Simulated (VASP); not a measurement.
MgTiF4:

```
Mg Ti F
1.0
     3.60304    0.00000    0.00000
     0.00000    3.60304    0.00000
     0.00000    0.00000    5.11337
Mg Ti F
1 1 4
Cartesian
  0.0000 0.0000 2.5567
  1.8015 1.8015 0.0000
  1.8015 0.0000 1.3050
  0.0000 1.8015 1.3050
  0.0000 1.8015 3.8084
  1.8015 0.0000 3.8084
```

```yaml
Program: VASP 6.6.1
Task: relaxation of volume and atoms at fixed shape
Functional: PBEsol
Potentials_or_basis: VASP PAW PBE potentials, release 64 (Mg, Ti_sv, F)
Cutoff: 600 eV
k_mesh: 6 × 6 × 5
Occupations: gaussian, width 0.02 eV
Spin: collinear spin
Starting_moments: "[0.0, 0.5, 0.0, 0.0, 0.0, 0.0] μB"
```

At the start: pressure -5.4 GPa; volume 11.06 Å³/atom.

Problem. Where does the relaxation end?

Solution. Over 6 steps the energy falls by 10.3 meV/atom and the volume is 10.51 Å³/atom (-5.0 %); space group P4/mmm (No. 123, to 0.1 Å) before and after; moment 2.00 μB per cell.

Step by step:
```csv
step,energy change (eV),largest force (eV/Å),pressure (GPa),volume (Å³)
1,0.0000,0.0772,-5.43,66.38
2,-0.0603,0.1024,0.37,62.85
3,-0.0605,0.1017,0.09,63.00
4,-0.0605,0.1012,-0.02,63.07
5,-0.0618,0.0350,-0.08,63.06
6,-0.0620,0.0012,-0.09,63.05
```

Final structure:
```
Mg Ti F
1.0
     3.54171    0.00000    0.00000
     0.00000    3.54171    0.00000
     0.00000    0.00000    5.02633
Mg Ti F
1 1 4
Direct
  0.00000 0.00000 0.50000
  0.50000 0.50000 0.00000
  0.50000 0.00000 0.25736
  0.00000 0.50000 0.25736
  0.00000 0.50000 0.74264
  0.50000 0.00000 0.74264
```

Caveat: the PAW data sets were made with another functional, which shifts forces and pressure a little.

Time and hardware: the PBEsol cell relaxation behind this (6 atoms in its input) took 4.3 min (wall time) on one MPI rank of AMD EPYC 9R14 (Zen 4). Launch command: `mpirun -np 1 vasp_std > vasp.out`. The host was shared with other jobs.
